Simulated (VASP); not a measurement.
# Rh (Fd-3m) in VASP: a series of runs, part 2 of 3

VASP 6.6.1. The steps go on from the part before.

## 4. Electric field gradients, PBE

This run uses another cell than the first one, of 20.95 Å³/atom.

File INCAR:

```
PREC     = Accurate       # precision mode
ENCUT    = 520            # plane-wave cutoff, eV
EDIFF    = 1E-8           # SCF threshold, eV
ISMEAR   = -1             # smearing method
SIGMA    = 0.08           # smearing width, eV
LREAL    = False          # projectors in reciprocal space
LASPH    = True           # aspherical terms in the spheres
NELM     = 100            # most SCF steps
ALGO     = Normal         # electronic algorithm
ISIF     = 2              # what is computed and relaxed
LWAVE    = False          # write WAVECAR
LCHARG   = False          # write CHGCAR
GGA      = PE             # functional
LEFG     = True         
NBANDS   = 22             # bands
```

File KPOINTS:

```
Automatic mesh
0
Gamma
  11 11 11
```

File POSCAR:

```
Rh
1.0
    0.0000000000      2.7568266508      2.7568266508
    2.7568266508      0.0000000000      2.7568266508
    2.7568266508      2.7568266508      0.0000000000
Rh
2
Direct
    0.0000000000      0.0000000000      0.0000000000
    0.2500000000      0.2500000000      0.2500000000
```

Potentials or basis: VASP PAW PBE potentials, release 64 (Rh_pv).

Started as:

```sh
cat potpaw_PBE.64/Rh_pv/POTCAR > POTCAR
mpirun -np 1 vasp_std > vasp.out
```

OUTCAR:

```text
PREC = Accurate
   ENCUT = 520
   EDIFF = 1E-8
   ISMEAR = -1
   LREAL = False
   LASPH = True
   NELM = 100
   ISIF = 2
   GGA = PE

 ion  position               nearest neighbor table
   1  0.000  0.000  0.000-   2 2.39   2 2.39   2 2.39   2 2.39
   2  0.250  0.250  0.250-   1 2.39   1 2.39   1 2.39   1 2.39

  LATTYP: Found a face centered cubic cell.
 ALAT       =     5.5136533016

  Lattice vectors:

 A1 = (   0.0000000000,   2.7568266508,   2.7568266508)
 A2 = (   2.7568266508,   0.0000000000,   2.7568266508)
 A3 = (   2.7568266508,   2.7568266508,   0.0000000000)

Analysis of symmetry for initial positions (statically):
=====================================================================
 Subroutine PRICEL returns:
 Original cell was already a primitive cell.

 Routine SETGRP: Setting up the symmetry group for a
 face centered cubic supercell.

 Subroutine GETGRP returns: Found 48 space group operations
 (whereof 24 operations were pure point group operations)
 out of a pool of 48 trial point group operations.

The static configuration has the point symmetry T_d .
 The point group associated with its full space group is O_h .

Analysis of symmetry for dynamics (positions and initial velocities):
=====================================================================
 Subroutine PRICEL returns:
 Original cell was already a primitive cell.

 Routine SETGRP: Setting up the symmetry group for a
 face centered cubic supercell.

 Subroutine GETGRP returns: Found 48 space group operations
 (whereof 24 operations were pure point group operations)
 out of a pool of 48 trial point group operations.

The dynamic configuration has the point symmetry T_d .
 The point group associated with its full space group is O_h .

 Subroutine INISYM returns: Found 48 space group operations
 (whereof 24 operations are pure point group operations),
 and found     1 'primitive' translations

----------------------------------------------------------------------------------------

                                     Primitive cell

  volume of cell :      41.9043

  direct lattice vectors                    reciprocal lattice vectors
     0.000000000  2.756826651  2.756826651    -0.181367951  0.181367951  0.181367951
     2.756826651  0.000000000  2.756826651     0.181367951 -0.181367951  0.181367951
     2.756826651  2.756826651  0.000000000     0.181367951  0.181367951 -0.181367951

  length of vectors
     3.898741639  3.898741639  3.898741639     0.314138505  0.314138505  0.314138505

  position of ions in fractional coordinates (direct lattice)
     0.000000000  0.000000000  0.000000000
     0.250000000  0.250000000  0.250000000

  ion indices of the primitive-cell ions
   primitive index   ion index
                 1           1
                 2           2

----------------------------------------------------------------------------------------

 KPOINTS: Automatic mesh

Automatic generation of k-mesh.
 Grid dimensions read from file:
 generate k-points for:   11   11   11
[... 70 lines left out ...]
   ISIF   =      2    stress and relaxation
   ISYM   =      2    0-nonsym 1-usesym 2-fastsym
   POTIM  = 0.5000    time-step for ionic-motion
   TEBEG  =    0.0;   TEEND  =   0.0 temperature during run
   PSTRESS=    0.0 pullay stress
   NELECT =      30.0000    total number of electrons
   NUPDOWN=      -1.0000    fix difference up-down
   EMIN   =  10.00;   EMAX   =-10.00  energy-range for DOS
   EFERMI =   0.00;   METHOD = LEGACY
   ISMEAR =    -1;   SIGMA  =   0.08  broadening in eV -4-tet -1-fermi 0-gaus
   EFERMI_NEDOS =   21; number of points for ismear=-14 and -15
   IALGO  =     38    algorithm
   IMIX   =      4    mixing-type and parameters
     AMIX     =   0.40;   BMIX     =  1.00
     AMIX_MAG =   1.60;   BMIX_MAG =  1.00
  volume/ion in A,a.u.               =      20.95       141.39
  Fermi-wavevector in a.u.,A,eV,Ry     =   1.464522  2.767545 29.182097  2.144824
  Thomas-Fermi vector in A             =   2.580488
   LORBIT       =      0    0 simple, 1 ext, 2 COOP (PROOUT), +10 PAW based schemes
   GGA     = PE    functional components
   LHFCALC =     F    Hartree Fock is set to
   AEXX    =    0.0000 exact exchange contribution
   IVDW    =     0    specifies the selected vdW correction
   LEPSILON=     F    determine dielectric tensor
   LRPA    =     F    only Hartree local field effects (RPA)
 non-spin polarized calculation
  energy-cutoff  :      520.00
  volume of cell :       41.90
 maximum number of plane-waves:      1143
 NGX is ok and might be reduce to    30
   NGX = 15   NGY = 15   NGZ = 15

 number of electron      29.9999996 magnetization

 Free energy of the ion-electron system (eV)
  ---------------------------------------------------
  ext. energy  EPLUGINS =         0.00000000
  ---------------------------------------------------
  free energy    TOTEN  =       -12.33480103 eV

  energy without entropy =      -12.26472311  energy(sigma->0) =      -12.29976207

 E-fermi :   6.3407     XC(G=0): -11.1114

 val. band max:        6.3259702833   @ k =   0.4545   0.0909   0.0000
 cond. band min:       6.3495919474   @ k =  -0.4545   0.3636   0.1818
 fundamental gap:      0.0236216641
 Fermi energy:         6.3406929643

 k-point     1 :       0.0000    0.0000    0.0000
  band No.  band energies     occupation
      1     -40.7547      2.00000
      2     -40.7547      2.00000
      3     -40.7547      2.00000
      4     -40.1467      2.00000
      5     -40.1467      2.00000
      6     -40.1467      2.00000
[... 589 lines left out ...]
     21      17.4413      0.00000
     22      20.1163      0.00000

 [... further k-points ...]

------------------------ aborting loop because EDIFF is reached ----------------------------------------

  FORCE on cell =-STRESS in cart. coord.  units (eV):
  Direction    XX          YY          ZZ          XY          YZ          ZX
  --------------------------------------------------------------------------------------
  -------------------------------------------------------------------------------------
  Total        0.0387825      0.0387825      0.0387825      0.0000000      0.0000000      0.0000000
  in kB        1.4828200      1.4828200      1.4828200      0.0000000      0.0000000      0.0000000
  external PRESSURE =       1.4828200 kB  Pullay stress =       0.0000000 kB

 VOLUME and BASIS-vectors are now :
 -----------------------------------------------------------------------------
  energy-cutoff  :      520.00
  volume of cell :       41.90
      direct lattice vectors                 reciprocal lattice vectors
     0.000000000  2.756826651  2.756826651    -0.181367951  0.181367951  0.181367951
     2.756826651  0.000000000  2.756826651     0.181367951 -0.181367951  0.181367951
     2.756826651  2.756826651  0.000000000     0.181367951  0.181367951 -0.181367951

 POSITION                                       TOTAL-FORCE (eV/Angst)
 -----------------------------------------------------------------------------------
      0.00000      0.00000      0.00000         0.000000      0.000000      0.000000
      1.37841      1.37841      1.37841        -0.000000     -0.000000     -0.000000
 -----------------------------------------------------------------------------------
    total drift:                                0.000000     -0.000000      0.000000

  FREE ENERGIE OF THE ION-ELECTRON SYSTEM (eV)
  ---------------------------------------------------
  free  energy   TOTEN  =       -12.3348010258 eV

  energy  without entropy=      -12.2647231096  energy(sigma->0) =      -12.29976207

 Electric field gradients (V/A^2)
---------------------------------------------------------------------
 ion       V_xx      V_yy      V_zz      V_xy      V_xz      V_yz
---------------------------------------------------------------------
   1       0.000    -0.000     0.000     0.001     0.001     0.001
   2      -0.000    -0.000     0.000     0.001     0.001     0.001
---------------------------------------------------------------------

 Electric field gradients after diagonalization (V/A^2)
 (convention: |V_zz| > |V_xx| > |V_yy|)
----------------------------------------------------------------------
 ion       V_xx      V_yy      V_zz     asymmetry (V_yy - V_xx)/ V_zz
----------------------------------------------------------------------
   1      -0.001    -0.001     0.001       0.000
   2      -0.001    -0.001     0.001       0.000
----------------------------------------------------------------------

           NMR quadrupolar parameters

 Cq : quadrupolar parameter    Cq=e*Q*V_zz/h
 eta: asymmetry parameters     (V_yy - V_xx)/ V_zz
 Q  : nuclear electric quadrupole moment in mb (millibarn)
----------------------------------------------------------------------
 ion       Cq(MHz)       eta       Q (mb)
----------------------------------------------------------------------
   1       0.000       0.000       1.000
   2       0.000       0.000       1.000
----------------------------------------------------------------------
```

It took 76 s on 1 thread of AMD EPYC 7R13, shared host; peak memory 0.16 GiB.

What came out:

```
Free energy                             : -12.3348 eV
Pressure                                : 0.1 GPa
Band gap on the k mesh                  : zero (bands 15 and 16 overlap by 1.12 eV)
Largest electric field gradient by atom : zero within the noise of the run
```

## 5. Electric field gradients, PBE (21.48 Å³/atom)

This run uses another cell than the first one, of 21.48 Å³/atom.

File INCAR:

```
PREC = Accurate ; ENCUT = 520
EDIFF = 1E-8 ; ISMEAR = -1
SIGMA = 0.08 ; LREAL = F
LASPH = T ; NELM = 80
ALGO = Normal ; ISIF = 2
LWAVE = F ; LCHARG = F
GGA = PE ; LEFG = T
NBANDS = 22
```

KPOINTS is that of step 4.

File POSCAR:

```
Rh
1.0
    0.0000000000      2.7796113754      2.7796113754
    2.7796113754      0.0000000000      2.7796113754
    2.7796113754      2.7796113754      0.0000000000
Rh
2
Direct
    0.0000000000      0.0000000000      0.0000000000
    0.2500000000      0.2500000000      0.2500000000
```

Potentials or basis: VASP PAW PBE potentials, release 64 (Rh_pv).

Started as:

```sh
cat potpaw_PBE.64/Rh_pv/POTCAR > POTCAR
mpirun -np 1 vasp_std > vasp.out
```

OUTCAR:

```text
PREC = Accurate
   ENCUT = 520
   EDIFF = 1E-8
   ISMEAR = -1
   LREAL = F
   LASPH = T
   NELM = 80
   ISIF = 2
   GGA = PE

 ion  position               nearest neighbor table
   1  0.000  0.000  0.000-   2 2.41   2 2.41   2 2.41   2 2.41
   2  0.250  0.250  0.250-   1 2.41   1 2.41   1 2.41   1 2.41

  LATTYP: Found a face centered cubic cell.
 ALAT       =     5.5592227508

  Lattice vectors:

 A1 = (   0.0000000000,   2.7796113754,   2.7796113754)
 A2 = (   2.7796113754,   0.0000000000,   2.7796113754)
 A3 = (   2.7796113754,   2.7796113754,   0.0000000000)

Analysis of symmetry for initial positions (statically):
=====================================================================
 Subroutine PRICEL returns:
 Original cell was already a primitive cell.

 Routine SETGRP: Setting up the symmetry group for a
 face centered cubic supercell.

 Subroutine GETGRP returns: Found 48 space group operations
 (whereof 24 operations were pure point group operations)
 out of a pool of 48 trial point group operations.

The static configuration has the point symmetry T_d .
 The point group associated with its full space group is O_h .

Analysis of symmetry for dynamics (positions and initial velocities):
=====================================================================
 Subroutine PRICEL returns:
 Original cell was already a primitive cell.

 Routine SETGRP: Setting up the symmetry group for a
 face centered cubic supercell.

 Subroutine GETGRP returns: Found 48 space group operations
 (whereof 24 operations were pure point group operations)
 out of a pool of 48 trial point group operations.

The dynamic configuration has the point symmetry T_d .
 The point group associated with its full space group is O_h .

 Subroutine INISYM returns: Found 48 space group operations
 (whereof 24 operations are pure point group operations),
 and found     1 'primitive' translations

----------------------------------------------------------------------------------------

                                     Primitive cell

  volume of cell :      42.9519

  direct lattice vectors                    reciprocal lattice vectors
     0.000000000  2.779611375  2.779611375    -0.179881261  0.179881261  0.179881261
     2.779611375  0.000000000  2.779611375     0.179881261 -0.179881261  0.179881261
     2.779611375  2.779611375  0.000000000     0.179881261  0.179881261 -0.179881261

  length of vectors
     3.930964105  3.930964105  3.930964105     0.311563484  0.311563484  0.311563484

  position of ions in fractional coordinates (direct lattice)
     0.000000000  0.000000000  0.000000000
     0.250000000  0.250000000  0.250000000

  ion indices of the primitive-cell ions
   primitive index   ion index
                 1           1
                 2           2

----------------------------------------------------------------------------------------

 KPOINTS: Automatic mesh

Automatic generation of k-mesh.
 Grid dimensions read from file:
 generate k-points for:   11   11   11

 Generating k-lattice:
[... 68 lines left out ...]
   ISIF   =      2    stress and relaxation
   ISYM   =      2    0-nonsym 1-usesym 2-fastsym
   POTIM  = 0.5000    time-step for ionic-motion
   TEBEG  =    0.0;   TEEND  =   0.0 temperature during run
   PSTRESS=    0.0 pullay stress
   NELECT =      30.0000    total number of electrons
   NUPDOWN=      -1.0000    fix difference up-down
   EMIN   =  10.00;   EMAX   =-10.00  energy-range for DOS
   EFERMI =   0.00;   METHOD = LEGACY
   ISMEAR =    -1;   SIGMA  =   0.08  broadening in eV -4-tet -1-fermi 0-gaus
   EFERMI_NEDOS =   21; number of points for ismear=-14 and -15
   IALGO  =     38    algorithm
   IMIX   =      4    mixing-type and parameters
     AMIX     =   0.40;   BMIX     =  1.00
     AMIX_MAG =   1.60;   BMIX_MAG =  1.00
  volume/ion in A,a.u.               =      21.48       144.93
  Fermi-wavevector in a.u.,A,eV,Ry     =   1.452517  2.744859 28.705641  2.109805
  Thomas-Fermi vector in A             =   2.569890
   LORBIT       =      0    0 simple, 1 ext, 2 COOP (PROOUT), +10 PAW based schemes
   GGA     = PE    functional components
   LHFCALC =     F    Hartree Fock is set to
   AEXX    =    0.0000 exact exchange contribution
   IVDW    =     0    specifies the selected vdW correction
   LEPSILON=     F    determine dielectric tensor
   LRPA    =     F    only Hartree local field effects (RPA)
 non-spin polarized calculation
  energy-cutoff  :      520.00
  volume of cell :       42.95
 maximum number of plane-waves:      1179
 NGX is ok and might be reduce to    30
   NGX = 15   NGY = 15   NGZ = 15

 number of electron      29.9999987 magnetization

 Free energy of the ion-electron system (eV)
  ---------------------------------------------------
  ext. energy  EPLUGINS =         0.00000000
  ---------------------------------------------------
  free energy    TOTEN  =       -12.32614550 eV

  energy without entropy =      -12.25256397  energy(sigma->0) =      -12.28935474

 E-fermi :   6.0347     XC(G=0): -10.9736

 val. band max:        6.0148067863   @ k =   0.4545   0.0909   0.0000
 cond. band min:       6.0543117667   @ k =  -0.4545   0.3636   0.1818
 fundamental gap:      0.0395049804
 Fermi energy:         6.0347002101

 k-point     1 :       0.0000    0.0000    0.0000
  band No.  band energies     occupation
      1     -40.9686      2.00000
      2     -40.9686      2.00000
      3     -40.9686      2.00000
      4     -40.4030      2.00000
      5     -40.4030      2.00000
      6     -40.4030      2.00000
[... 589 lines left out ...]
     21      17.0665      0.00000
     22      19.6862      0.00000

 [... further k-points ...]

------------------------ aborting loop because EDIFF is reached ----------------------------------------

  FORCE on cell =-STRESS in cart. coord.  units (eV):
  Direction    XX          YY          ZZ          XY          YZ          ZX
  --------------------------------------------------------------------------------------
  -------------------------------------------------------------------------------------
  Total       -0.7622937     -0.7622937     -0.7622937      0.0000000      0.0000000      0.0000000
  in kB      -28.4348334    -28.4348334    -28.4348334      0.0000000      0.0000000      0.0000000
  external PRESSURE =     -28.4348334 kB  Pullay stress =       0.0000000 kB

 VOLUME and BASIS-vectors are now :
 -----------------------------------------------------------------------------
  energy-cutoff  :      520.00
  volume of cell :       42.95
      direct lattice vectors                 reciprocal lattice vectors
     0.000000000  2.779611375  2.779611375    -0.179881261  0.179881261  0.179881261
     2.779611375  0.000000000  2.779611375     0.179881261 -0.179881261  0.179881261
     2.779611375  2.779611375  0.000000000     0.179881261  0.179881261 -0.179881261

 POSITION                                       TOTAL-FORCE (eV/Angst)
 -----------------------------------------------------------------------------------
      0.00000      0.00000      0.00000        -0.000000     -0.000000     -0.000000
      1.38981      1.38981      1.38981         0.000000      0.000000      0.000000
 -----------------------------------------------------------------------------------
    total drift:                                0.000000     -0.000000      0.000000

  FREE ENERGIE OF THE ION-ELECTRON SYSTEM (eV)
  ---------------------------------------------------
  free  energy   TOTEN  =       -12.3261455040 eV

  energy  without entropy=      -12.2525639699  energy(sigma->0) =      -12.28935474

 Electric field gradients (V/A^2)
---------------------------------------------------------------------
 ion       V_xx      V_yy      V_zz      V_xy      V_xz      V_yz
---------------------------------------------------------------------
   1       0.000     0.000     0.000     0.001     0.001     0.001
   2       0.000     0.000     0.000     0.001     0.001     0.001
---------------------------------------------------------------------

 Electric field gradients after diagonalization (V/A^2)
 (convention: |V_zz| > |V_xx| > |V_yy|)
----------------------------------------------------------------------
 ion       V_xx      V_yy      V_zz     asymmetry (V_yy - V_xx)/ V_zz
----------------------------------------------------------------------
   1      -0.001    -0.001     0.002       0.000
   2      -0.001    -0.001     0.002       0.000
----------------------------------------------------------------------

           NMR quadrupolar parameters

 Cq : quadrupolar parameter    Cq=e*Q*V_zz/h
 eta: asymmetry parameters     (V_yy - V_xx)/ V_zz
 Q  : nuclear electric quadrupole moment in mb (millibarn)
----------------------------------------------------------------------
 ion       Cq(MHz)       eta       Q (mb)
----------------------------------------------------------------------
   1       0.000       0.000       1.000
   2       0.000       0.000       1.000
----------------------------------------------------------------------
```

OSZICAR:

```text
N       E                     dE             d eps       ncg     rms          rms(c)
DAV:   1     0.321865727877E+03    0.32187E+03   -0.18632E+04  2504   0.144E+03
DAV:   2    -0.633537683320E+01   -0.32820E+03   -0.31574E+03  2662   0.443E+02
DAV:   3    -0.127887904624E+02   -0.64534E+01   -0.64128E+01  2758   0.723E+01
DAV:   4    -0.128443103881E+02   -0.55520E-01   -0.55513E-01  2838   0.670E+00
DAV:   5    -0.128454887204E+02   -0.11783E-02   -0.11783E-02  2854   0.992E-01    0.918E+00
DAV:   6    -0.123446840196E+02    0.50080E+00   -0.17998E+00  2782   0.127E+01    0.378E+00
DAV:   7    -0.123312558924E+02    0.13428E-01   -0.24112E-02  2620   0.158E+00    0.216E+00
DAV:   8    -0.123260278775E+02    0.52280E-02   -0.63503E-03  2782   0.837E-01    0.734E-02
DAV:   9    -0.123261276556E+02   -0.99778E-04   -0.25573E-04  2808   0.163E-01    0.351E-02
DAV:  10    -0.123261454631E+02   -0.17807E-04   -0.19398E-05  2722   0.387E-02    0.316E-03
DAV:  11    -0.123261454705E+02   -0.74715E-08   -0.82545E-07  2936   0.753E-03    0.160E-03
DAV:  12    -0.123261453716E+02    0.98905E-07   -0.17015E-07  2704   0.371E-03    0.537E-04
DAV:  13    -0.123261454518E+02   -0.80174E-07   -0.41651E-09  1854   0.646E-04    0.145E-04
DAV:  14    -0.123261455075E+02   -0.55690E-07   -0.10290E-09  1508   0.255E-04    0.239E-05
DAV:  15    -0.123261455040E+02    0.35216E-08   -0.17900E-10  1388   0.873E-05
   1 F= -.12326146E+02 E0= -.12289355E+02  d E =-.735815E-01
```

It took 82 s on 1 thread of AMD EPYC 7R13, shared host; peak memory 0.16 GiB.

What came out:

| Item | Value |
| --- | --- |
| Free energy | -12.3261 eV |
| Pressure | -2.8 GPa |
| Band gap on the k mesh | zero (bands 15 and 16 overlap by 1.07 eV) |
| Largest electric field gradient by atom | zero within the noise of the run |

(Part 2 of 3 ends here.)
